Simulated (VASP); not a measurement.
Input of a VASP 6.6.1 run:

POSCAR

```
CsCl
1.0
    4.2000000000      0.0000000000      0.0000000000
    0.0000000000      4.2000000000      0.0000000000
    0.0000000000      0.0000000000      4.2000000000
Cs Cl
1 1
Direct
    0.0082478610      0.0082478610      0.0082478610
    0.5000000000      0.5000000000      0.5000000000
```

The input INCAR.step1:

```
PREC     = Accurate       # precision mode
ENCUT    = 520            # plane-wave cutoff, eV
EDIFF    = 1E-5           # SCF threshold, eV
ISMEAR   = -1             # smearing method
SIGMA    = 0.05           # smearing width, eV
LREAL    = F              # projectors in reciprocal space
LASPH    = T              # aspherical terms in the spheres
NELM     = 100            # most SCF steps
ALGO     = Normal         # electronic algorithm
ISIF     = 2              # what is computed and relaxed
LWAVE    = T              # write WAVECAR
LCHARG   = F              # write CHGCAR
GGA      = PE             # functional
NBANDS   = 15             # bands
```

Contents of INCAR.step2:

```
PREC     = Accurate       # precision mode
ENCUT    = 520            # plane-wave cutoff, eV
EDIFF    = 1E-6           # SCF threshold, eV
ISMEAR   = -1             # smearing method
SIGMA    = 0.05           # smearing width, eV
LREAL    = F              # projectors in reciprocal space
LASPH    = T              # aspherical terms in the spheres
NELM     = 100            # most SCF steps
ALGO     = Normal         # electronic algorithm
ISIF     = 2              # what is computed and relaxed
LWAVE    = F              # write WAVECAR
LCHARG   = F              # write CHGCAR
GGA      = PE             # functional
LHFCALC  = T              # exact exchange
HFSCREEN = 0.2079         # screening, 1/A
PRECFOCK = Normal       
ISTART   = 1            
NBANDS   = 15             # bands
```

The input KPOINTS:

```
Automatic mesh
0
Gamma
  4 4 4
```

Potentials or basis: VASP PAW PBE potentials, release 64 (Cs_sv, Cl).

Launch:

```bash
$ cat potpaw_PBE.64/Cs_sv/POTCAR potpaw_PBE.64/Cl/POTCAR > POTCAR
$ cp INCAR.step1 INCAR
$ mpirun -np 1 vasp_std > vasp.out
$ cp INCAR.step2 INCAR
$ mpirun -np 1 vasp_std > vasp.out
```

(1) What does it give for the pressure?

(2) What does it give for the band gap on the k mesh?

Results:

(1) -0.3 GPa.

(2) 6.32 eV.

Caveat: the PAW data sets were made with another functional, which shifts forces and pressure a little; spin-orbit coupling is left out, which moves the levels of the heavy elements.

Timing: the HSE06 single point behind this (2 atoms in its input) took 2.6 min on one MPI rank of Intel Xeon 6975P-C (Granite Rapids). The host was shared with other jobs.
